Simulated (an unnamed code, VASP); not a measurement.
**Two plane-wave programs on Pt**

```
Pt
1.0
     1.38756    0.80111    7.06622
    -1.38756    0.80111    7.06622
     0.00000   -1.60222    7.06622
Pt
3
Direct
  0.00000 0.00000 0.00000
  0.22268 0.22268 0.22268
  0.77732 0.77732 0.77732
```

Alike in both runs: functional PBE; k mesh 18 × 18 × 18; occupations gaussian, width 0.1 eV; no spin polarisation.

The unnamed code relaxed the structure, and its values are those at the end. VASP's run is a single point on that final structure, the one shown.

|  | VASP | unnamed code |
| --- | --- | --- |
| version | VASP 6.6.1 | unnamed code |
| potentials or method | VASP PAW PBE potentials, release 64 (Pt) | scalar-relativistic, plane waves, PAW |
| plane-wave cutoff (eV) | 500 | 420 |
| valence electrons in the cell | 30 | 54 |

```tsv
	VASP	unnamed code	unnamed code less VASP
gap on the k mesh at the Fermi level (eV)	none	none	-
pressure (GPa)	-0.5	0.0	+0.46
```

A gap of «none» marks a metal or a gap that the smearing closes. VASP's potentials hold 30 valence electrons a cell and the unnamed code's 54, so a difference there can come from the potentials and not from the codes.

Spin-orbit coupling is off throughout.
